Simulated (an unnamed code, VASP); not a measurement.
One calculation of AgCl, two programs

```
Ag Cl
1.0
     0.00000    2.64090    2.64090
     2.64090    0.00000    2.64090
     2.64090    2.64090    0.00000
Ag Cl
1 1
Direct
  0.00000 0.00000 0.00000
  0.50000 0.50000 0.50000
```

Change from the starting cell: hydrostatic strain -4.8%.

Alike in both runs: task single point; functional HSE06; k mesh 6 × 6 × 6; no spin polarisation.

|  | VASP | unnamed code |
| --- | --- | --- |
| version | VASP 6.6.1 | unnamed code |
| potentials or method | VASP PAW PBE potentials, release 64 (Ag, Cl) | plane waves, PAW |
| plane-wave cutoff (eV) | 520 | 420 |
| occupations | gaussian, width 0.01 eV | fixed |
| valence electrons in the cell | 18 | 26 |

The unnamed code gave:

```
gap on the k mesh at the Fermi level (eV) : 2.40
pressure (GPa)                            : 11.9
```

Question: What did VASP give for the same quantities?

Answer: gap on the k mesh at the Fermi level (eV): 2.38; pressure (GPa): 11.6.

VASP's potentials hold 18 valence electrons a cell and the unnamed code's 26, so a difference there can come from the potentials and not from the codes. The unnamed code's warnings: stress exchange threshold loose, stress scf threshold loose.

Run times:

- unnamed code: 19 s of wall time on 4 threads of an Arm Neoverse V1, started by `dft run input.yaml --threads 4 --pin off --max-ram 3686MiB --backend cpu --events-out ev --progress --plain --runs-dir out`.

Each run was timed once on a shared host, so it is rough. A time includes anything else that the run computed. The unnamed code was a development build. These times show the scale of the cost.
